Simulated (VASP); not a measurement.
## SrB2: single point with PBE

The system is SrB2.

```
CELL_PARAMETERS angstrom
0.00000 3.43406 3.43406
3.43406 0.00000 3.43406
3.43406 3.43406 0.00000
ATOMIC_POSITIONS crystal
Sr 0.25000 0.25000 0.25000
Sr 0.00000 0.00000 0.00000
B 0.62500 0.62500 0.62500
B 0.12500 0.62500 0.62500
B 0.62500 0.12500 0.62500
B 0.62500 0.62500 0.12500
```

The cell was generated, and may not be a known phase.

| Quantity | Value |
| --- | --- |
| Program | VASP 6.6.1 |
| Task | single point |
| Functional | PBE |
| Potentials or basis | VASP PAW PBE potentials, release 64 (Sr_sv, B) |
| Cutoff | 500 eV |
| k mesh | 4 × 4 × 4 |
| Occupations | gaussian, width 0.1 eV |
| Spin | no spin polarisation |

```json
{
  "Pressure": "0.3 GPa",
  "Band gap on the k mesh": "zero (bands 16 and 17 overlap by 3.18 eV)"
}
```

Levels at points of the mesh, in eV from the Fermi level:
```tsv
k point	band 13	band 14	band 15	band 16	band 17	band 18	band 19	band 20
(0.00, 0.00, 0.00)	-2.95	-2.26	-2.26	-1.98	-1.98	-1.98	6.03	6.11
(0.50, 0.00, 0.00)	-2.98	-1.43	-1.43	1.20	1.20	2.70	2.70	3.07
(0.50, 0.50, 0.00)	-2.44	-2.44	0.58	0.58	1.82	1.82	2.28	2.28
```

Wall time 19 s on 1 thread of Intel Xeon 8259CL (shared host), peak memory 0.2 GiB.

Caveat: the k points lie up to 0.40 Å⁻¹ apart, too coarse for converged energies and pressures of a metal.
